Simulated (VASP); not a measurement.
# Se (R-3m) in VASP: a series of runs

Se is run at these levels: PBEsol; tasks: single point.

All numbers are computed with VASP 6.6.1; they aren't measurements. Logs are shortened: lines on timing, memory, paths and dates and some standing lists are left out, and cuts for length are marked.

## 1. The cell of the first run

Symmetry: R-3m, No. 166, trigonal system. The conventional cell has a = 3.713 Å, b = 3.713 Å, c = 17.505 Å, α = 90.00°, β = 90.00°, γ = 120.00°. Se (site symmetry -3m) has 6 Se at 2.66 Å within 3.5 Å. Se (site symmetry 3m) has 6 Se at 2.66 to 3.45 Å within 3.5 Å.

## 2. Single point, PBEsol

Contents of INCAR:

```
SYSTEM = Se
PREC = Accurate
ENCUT = 520
EDIFF = 1E-6
ISMEAR = 0
SIGMA = 0.1
LREAL = .False.
LASPH = .True.
NELM = 60
ALGO = Normal
ISIF = 2
LWAVE = .False.
LCHARG = .False.
GGA = PS
NBANDS = 16
```

Contents of KPOINTS:

```
regular mesh
0
Gamma
  6 6 6
  0 0 0
```

Contents of POSCAR:

```
Se
1.0
    1.8564978491      1.0718495329      5.8348460014
   -1.8564978491      1.0718495329      5.8348460014
    0.0000000000     -2.1436990659      5.8348460014
Se
3
Direct
    0.0000000000      0.0000000000      0.0000000000
    0.2437145252      0.2437145252      0.2437145252
    0.7562854748      0.7562854748      0.7562854748
```

Potentials or basis: VASP PAW PBE potentials, release 64 (Se).

Started as:

```
$ cat potpaw_PBE.64/Se/POTCAR > POTCAR
$ mpirun -np 1 vasp_std > vasp.out
```

OUTCAR:

```text
SYSTEM = Se
   PREC = Accurate
   ENCUT = 520
   EDIFF = 1E-6
   ISMEAR = 0
   LREAL = .False.
   LASPH = .True.
   NELM = 60
   ISIF = 2
   GGA = PS

 ion  position               nearest neighbor table
   1  0.000  0.000  0.000-   3 2.66   3 2.66   2 2.66   2 2.66   3 2.66   2 2.66
   2  0.244  0.244  0.244-   1 2.66   1 2.66   1 2.66
   3  0.756  0.756  0.756-   1 2.66   1 2.66   1 2.66

  LATTYP: Found a trigonal (rhomboedric) cell.
 ALAT       =     6.2161783714
 COS(alpha) =     0.8216094023

  Lattice vectors:

 A1 = (   1.8564978491,   1.0718495329,   5.8348460014)
 A2 = (  -1.8564978491,   1.0718495329,   5.8348460014)
 A3 = (   0.0000000000,  -2.1436990659,   5.8348460014)

Analysis of symmetry for initial positions (statically):
=====================================================================
 Subroutine PRICEL returns:
 Original cell was already a primitive cell.

 Routine SETGRP: Setting up the symmetry group for a
 trigonal (rhombohedral) supercell.

 Subroutine GETGRP returns: Found 12 space group operations
 (whereof 12 operations were pure point group operations)
 out of a pool of 12 trial point group operations.

The static configuration has the point symmetry D_3d.

Analysis of symmetry for dynamics (positions and initial velocities):
=====================================================================
 Subroutine PRICEL returns:
 Original cell was already a primitive cell.

 Routine SETGRP: Setting up the symmetry group for a
 trigonal (rhombohedral) supercell.

 Subroutine GETGRP returns: Found 12 space group operations
 (whereof 12 operations were pure point group operations)
 out of a pool of 12 trial point group operations.

The dynamic configuration has the point symmetry D_3d.

 Subroutine INISYM returns: Found 12 space group operations
 (whereof 12 operations are pure point group operations),
 and found     1 'primitive' translations

----------------------------------------------------------------------------------------

                                     Primitive cell

  volume of cell :      69.6641

  direct lattice vectors                    reciprocal lattice vectors
     1.856497849  1.071849533  5.834846001     0.269324309  0.155494462  0.057128043
    -1.856497849  1.071849533  5.834846001    -0.269324309  0.155494462  0.057128043
     0.000000000 -2.143699066  5.834846001     0.000000000 -0.310988924  0.057128043
[... 81 lines left out ...]
   LNONCOLLINEAR =      F non collinear calculations
   LSORBIT =      F    spin-orbit coupling
   LASPH  =      T    aspherical Exc in radial PAW
   ENCUT  =  520.0 eV  38.22 Ry    6.18 a.u.  11.56 11.56 11.56*2*pi/ulx,y,z
   NELM   =     60;   NELMIN=  2; NELMDL= -5     # of ELM steps
   EDIFF  = 0.1E-05   stopping-criterion for ELM
   LREAL  =      F    real-space projection
   EDIFFG = 0.1E-04   stopping-criterion for IOM
   NSW    =      0    number of steps for IOM
   IBRION =     -1    ionic relax: 0-MD 1-quasi-New 2-CG
   NFREE  =      0    steps in history (QN), initial steepest desc. (CG)
   ISIF   =      2    stress and relaxation
   ISYM   =      2    0-nonsym 1-usesym 2-fastsym
   POTIM  = 0.5000    time-step for ionic-motion
   TEBEG  =    0.0;   TEEND  =   0.0 temperature during run
   PSTRESS=    0.0 pullay stress
   NELECT =      18.0000    total number of electrons
   NUPDOWN=      -1.0000    fix difference up-down
   EMIN   =  10.00;   EMAX   =-10.00  energy-range for DOS
   EFERMI =   0.00;   METHOD = LEGACY
   ISMEAR =     0;   SIGMA  =   0.10  broadening in eV -4-tet -1-fermi 0-gaus
   EFERMI_NEDOS =   21; number of points for ismear=-14 and -15
   IALGO  =     38    algorithm
   IMIX   =      4    mixing-type and parameters
     AMIX     =   0.40;   BMIX     =  1.00
     AMIX_MAG =   1.60;   BMIX_MAG =  1.00
  volume/ion in A,a.u.               =      23.22       156.71
  Fermi-wavevector in a.u.,A,eV,Ry     =   1.042708  1.970432 14.792797  1.087240
  Thomas-Fermi vector in A             =   2.177385
   LORBIT       =      0    0 simple, 1 ext, 2 COOP (PROOUT), +10 PAW based schemes
   GGA     = PS    functional components
   LHFCALC =     F    Hartree Fock is set to
   AEXX    =    0.0000 exact exchange contribution
   IVDW    =     0    specifies the selected vdW correction
   LEPSILON=     F    determine dielectric tensor
   LRPA    =     F    only Hartree local field effects (RPA)
 non-spin polarized calculation
 Gauss-broadening in eV      SIGMA  =   0.10
  energy-cutoff  :      520.00
  volume of cell :       69.66
 maximum number of plane-waves:      1897
 NGX is ok and might be reduce to    48

 number of electron      18.0000001 magnetization

 Free energy of the ion-electron system (eV)
  ---------------------------------------------------
  ext. energy  EPLUGINS =         0.00000000
  ---------------------------------------------------
  free energy    TOTEN  =       -11.15465020 eV

  energy without entropy =      -11.15355839  energy(sigma->0) =      -11.15410429

 E-fermi :   4.0377     XC(G=0):  -9.8758

 val. band max:        3.9998045115   @ k =   0.5000   0.5000   0.5000
 cond. band min:       4.3462410387   @ k =   0.1667   0.1667   0.0000
 fundamental gap:      0.3464365272
 Fermi energy:         4.0376758254

 k-point     1 :       0.0000    0.0000    0.0000
  band No.  band energies     occupation
      1     -12.4569      2.00000
      2      -8.8707      2.00000
      3      -6.6852      2.00000
      4       1.1180      2.00000
      5       1.1180      2.00000
      6       1.5924      2.00000
[... 433 lines left out ...]
      3      -7.9725      2.00000
      4      -2.2661      2.00000
      5      -1.1308      2.00000
      6      -0.3107      2.00000
[... 8 lines left out ...]
     15      12.8660      0.00000
     16      14.1202      0.00000

 [... further k-points ...]
[... 5 lines left out ...]
  --------------------------------------------------------------------------------------
  -------------------------------------------------------------------------------------
  Total        0.0471717      0.0471717      0.0670385      0.0000000     -0.0000000      0.0000000
  in kB        1.0848847      1.0848847      1.5417923      0.0000000     -0.0000000      0.0000000
  external PRESSURE =       1.2371872 kB  Pullay stress =       0.0000000 kB

 VOLUME and BASIS-vectors are now :
 -----------------------------------------------------------------------------
  energy-cutoff  :      520.00
  volume of cell :       69.66
      direct lattice vectors                 reciprocal lattice vectors
     1.856497849  1.071849533  5.834846001     0.269324309  0.155494462  0.057128043
    -1.856497849  1.071849533  5.834846001    -0.269324309  0.155494462  0.057128043
     0.000000000 -2.143699066  5.834846001     0.000000000 -0.310988924  0.057128043

 POSITION                                       TOTAL-FORCE (eV/Angst)
 -----------------------------------------------------------------------------------
      0.00000      0.00000      0.00000         0.000000      0.000000      0.000000
      0.00000     -0.00000      4.26611        -0.000000     -0.000000      0.009380
      0.00000     -0.00000     13.23843        -0.000000      0.000000     -0.009380
 -----------------------------------------------------------------------------------
    total drift:                               -0.000000     -0.000000     -0.000000

  FREE ENERGIE OF THE ION-ELECTRON SYSTEM (eV)
  ---------------------------------------------------
  free  energy   TOTEN  =       -11.1546502028 eV

  energy  without entropy=      -11.1535583856  energy(sigma->0) =      -11.15410429
```

Wall time 68 s (1 thread of Intel Xeon Platinum 8259CL at 2.50GHz (Skylake/Cascade Lake), shared host); peak memory 0.3 GiB.

What came out:

| Item | Value |
| --- | --- |
| Free energy | -11.1547 eV |
| Pressure | 0.1 GPa |
| Largest force | 0.009 eV/Å |
| Band gap on the k mesh | 0.05 eV (least direct gap 0.15 eV) |

Forces on the atoms (eV/Å):
```
Se   0.000  0.000  0.000
Se   0.000  0.000  0.009
Se   0.000  0.000 -0.009
```

Caveat: the smearing spreads over this small gap; the PAW data sets were made with another functional, which shifts forces and pressure a little. A k mesh can miss the band edges.

## 3. Single point, PBEsol

This run uses another cell than the first one, of 30.65 Å³/atom.

Contents of INCAR:

```
SYSTEM = Se
  ALGO = Normal
  EDIFF = 1E-6
  ENCUT = 520
  GGA = PS
  ISIF = 2
  ISMEAR = 0
  LASPH = .True.
  LCHARG = .False.
  LREAL = .False.
  LWAVE = .False.
  NBANDS = 16
  NELM = 80
  PREC = Accurate
  SIGMA = 0.1
```

Contents of KPOINTS:

```
k-points
0
Gamma
  6 6 6
  0 0 0
```

Contents of POSCAR:

```
Se
1.0
    1.7642946041      1.0186159645      8.5267251162
   -1.7642946041      1.0186159645      8.5267251162
    0.0000000000     -2.0372319292      8.5267251162
Se
3
Direct
    0.0000000000      0.0000000000      0.0000000000
    0.2222200000      0.2222200000      0.2222200000
    0.7777800000      0.7777800000      0.7777800000
```

Potentials or basis: VASP PAW PBE potentials, release 64 (Se).

Started as:

```
$ cat potpaw_PBE.64/Se/POTCAR > POTCAR
$ mpirun -np 1 vasp_std > vasp.out
```

It took 4.2 min on 1 thread of Intel Xeon Platinum 8259CL at 2.50GHz (Skylake/Cascade Lake), shared host; peak memory 0.62 GiB.

It converged, with:

```
Free energy            : -7.6297 eV
Pressure               : -12.8 GPa
Largest force          : 0.031 eV/Å
Band gap on the k mesh : zero (bands 9 and 10 overlap by 1.86 eV)
```

Forces in eV/Å, atoms in the order of the input:
```
Se   0.000  0.000  0.000
Se   0.000  0.000 -0.031
Se   0.000  0.000  0.031
```

Stress tensor (GPa, compression positive):
```
-11.46   0.00   0.00
  0.00 -11.46   0.00
  0.00   0.00 -15.36
```

Levels at points of the mesh, in eV from the Fermi level:
```
           k point  band 6  band 7  band 8  band 9  band 10  band 11  band 12  band 13
(0.00, 0.00, 0.00)    0.91    0.91    0.91    0.91     1.43     1.43     1.51     7.04
(0.50, 0.00, 0.00)   -3.07   -1.07   -0.58   -0.26    -0.26     0.35     0.84     6.22
(0.50, 0.50, 0.00)   -2.85   -1.39   -0.55   -0.46     0.40     0.42     0.43     6.25
(0.50, 0.50, 0.50)   -0.26    0.75    0.75    1.25     1.25     1.25     1.25     7.24
```

Caveat: the cell stands under tension; the PAW data sets were made with another functional, which shifts forces and pressure a little.

## 4. Single point, PBEsol

Contents of INCAR:

```
SYSTEM = Se
PREC     = Accurate       ! precision mode
ENCUT    = 500            ! plane-wave cutoff, eV
EDIFF    = 1E-6           ! SCF threshold, eV
ISMEAR   = 0              ! smearing method
SIGMA    = 0.1            ! smearing width, eV
LREAL    = .False.        ! projectors in reciprocal space
LASPH    = .True.         ! aspherical terms in the spheres
NELM     = 120            ! most SCF steps
ALGO     = Normal         ! electronic algorithm
ISIF     = 2              ! what is computed and relaxed
LWAVE    = .False.        ! write WAVECAR
LCHARG   = .False.        ! write CHGCAR
GGA      = PS             ! functional
NBANDS   = 13             ! bands
GGA_COMPAT= .False.
```

Contents of KPOINTS:

```
Automatic mesh
0
Gamma
  6 6 6
  0 0 0
```

Contents of POSCAR:

```
Se
1.0
    2.0475102732      1.1821306074      3.7968623193
   -2.0475102732      1.1821306074      3.7968623193
    0.0000000000     -2.3642612148      3.7968623193
Se
2
Direct
    0.2275400000      0.2275400000      0.2275400000
    0.7724600000      0.7724600000      0.7724600000
```

Potentials or basis: VASP PAW PBE potentials, release 64 (Se).

Started as:

```
$ cat potpaw_PBE.64/Se/POTCAR > POTCAR
$ mpirun -np 1 vasp_std > vasp.out
```

OUTCAR:

```text
SYSTEM = Se
   PREC = Accurate
   ENCUT = 500
   EDIFF = 1E-6
   ISMEAR = 0
   LREAL = .False.
   LASPH = .True.
   NELM = 120
   ISIF = 2
   GGA = PS

 ion  position               nearest neighbor table
   1  0.228  0.228  0.228-   2 2.74   2 2.74   2 2.74
   2  0.772  0.772  0.772-   1 2.74   1 2.74   1 2.74

  LATTYP: Found a trigonal (rhomboedric) cell.
 ALAT       =     4.4727949387
 COS(alpha) =     0.5808936906

  Lattice vectors:

 A1 = (   2.0475102732,   1.1821306074,   3.7968623193)
 A2 = (  -2.0475102732,   1.1821306074,   3.7968623193)
 A3 = (   0.0000000000,  -2.3642612148,   3.7968623193)
[... 562 lines left out ...]
     10      10.4916      0.00000
     11      12.4143      0.00000
     12      13.2992      0.00000
     13      15.1845      0.00000

 [... further k-points ...]
[... 5 lines left out ...]
  --------------------------------------------------------------------------------------
  -------------------------------------------------------------------------------------
  Total       -1.5541075     -1.5541075     -3.4044468      0.0000000     -0.0000000      0.0000000
  in kB      -45.1568875    -45.1568875    -98.9212256      0.0000000     -0.0000000      0.0000000
  external PRESSURE =     -63.0783335 kB  Pullay stress =       0.0000000 kB

 VOLUME and BASIS-vectors are now :
 -----------------------------------------------------------------------------
  energy-cutoff  :      500.00
  volume of cell :       55.14
      direct lattice vectors                 reciprocal lattice vectors
     2.047510273  1.182130607  3.796862319     0.244199019  0.140988369  0.087791788
    -2.047510273  1.182130607  3.796862319    -0.244199019  0.140988369  0.087791788
     0.000000000 -2.364261215  3.796862319     0.000000000 -0.281976739  0.087791788

 POSITION                                       TOTAL-FORCE (eV/Angst)
 -----------------------------------------------------------------------------------
      0.00000      0.00000      2.59181         0.000000      0.000000      0.442334
      0.00000      0.00000      8.79877         0.000000      0.000000     -0.442334
 -----------------------------------------------------------------------------------
    total drift:                               -0.000000      0.000000     -0.000000

  FREE ENERGIE OF THE ION-ELECTRON SYSTEM (eV)
  ---------------------------------------------------
  free  energy   TOTEN  =        -6.7301770082 eV

  energy  without entropy=       -6.7233250829  energy(sigma->0) =       -6.72675105
```

OSZICAR:

```text
N       E                     dE             d eps       ncg     rms          rms(c)
DAV:   1     0.489635132708E+02    0.48964E+02   -0.48282E+03   832   0.744E+02
DAV:   2    -0.386697582081E+01   -0.52830E+02   -0.50377E+02  1113   0.128E+02
DAV:   3    -0.671878083257E+01   -0.28518E+01   -0.28374E+01  1067   0.326E+01
DAV:   4    -0.673675610401E+01   -0.17975E-01   -0.17973E-01   932   0.308E+00
DAV:   5    -0.673685502561E+01   -0.98922E-04   -0.98920E-04  1072   0.231E-01    0.449E+00
DAV:   6    -0.673127477555E+01    0.55803E-02   -0.69606E-03   917   0.451E-01    0.266E+00
DAV:   7    -0.673019968639E+01    0.10751E-02   -0.11566E-02   952   0.591E-01    0.108E-01
DAV:   8    -0.673017235733E+01    0.27329E-04   -0.46017E-04   922   0.122E-01    0.198E-02
DAV:   9    -0.673017638119E+01   -0.40239E-05   -0.18844E-05  1102   0.270E-02    0.632E-03
DAV:  10    -0.673017700817E+01   -0.62698E-06   -0.17062E-06   737   0.817E-03
   1 F= -.67301770E+01 E0= -.67267510E+01  d E =-.685193E-02
```

stdout:

```text
POSCAR found type information on POSCAR Se
 POSCAR found :  1 types and       2 ions
 scaLAPACK will be used
 -----------------------------------------------------------------------------
|                                                                             |
|                                                                             |
|     You enforced a specific xc type in the INCAR file but a different       |
|     I HOPE YOU KNOW WHAT YOU ARE DOING!                                     |
|                                                                             |
 -----------------------------------------------------------------------------

 LDA part: xc-table for (Slater+PW92), standard interpolation
 POSCAR, INCAR and KPOINTS ok, starting setup
 FFT: planning ... GRIDC
 FFT: planning ... GRID_SOFT
 FFT: planning ... GRID
 WAVECAR not read
 entering main loop
```

Wall time 20 s (1 thread of Intel Xeon (Emerald Rapids), shared host); peak memory 0.2 GiB.

Results:

```yaml
Free_energy: -6.7302 eV
Pressure: -6.3 GPa
Largest_force: 0.442 eV/Å
Band_gap_on_the_k_mesh: zero (bands 6 and 7 overlap by 1.58 eV)
```

Forces on the atoms (eV/Å):
```
Se   0.000  0.000  0.442
Se   0.000  0.000 -0.442
```

Stress tensor (GPa, compression positive):
```
-4.52  0.00  0.00
 0.00 -4.52  0.00
 0.00  0.00 -9.89
```

Caveat: the stress differs along the axes, from -10 to -5 GPa; the PAW data sets were made with another functional, which shifts forces and pressure a little.

## 5. Overview

| cell | cutoff (eV) | gap on the mesh (eV) | pressure (GPa) | largest force (eV/Å) |
| --- | --- | --- | --- | --- |
| a = 6.216 Å, angles 34.8°, 3 atoms, atomic positions A | 520 | 0.05 | 0.1 | 0.01 |
| a = 8.767 Å, angles 23.2°, 3 atoms, atomic positions B | 520 | none | -12.8 | 0.03 |
| a = 4.473 Å, angles 54.5°, 2 atoms, atomic positions C | 500 | none | -6.3 | 0.44 |

Alike in all rows: task single point; level PBEsol; potentials or basis VASP PAW PBE potentials, release 64 (Se); no spin polarisation; k mesh 6 × 6 × 6; smearing gaussian 0.1 eV.

Caveats: the PAW data sets were made with another functional, which shifts forces and pressure a little; the smearing spreads over this small gap (at least some runs); the cell stands under tension (at least some runs); the stress differs along the axes, from -10 to -5 GPa (at least some runs).

Total energies depend on the potentials used, so only differences within one code and one set of settings carry meaning.

The gap in the log of VASP goes by the Fermi energy; the results here count the filled bands.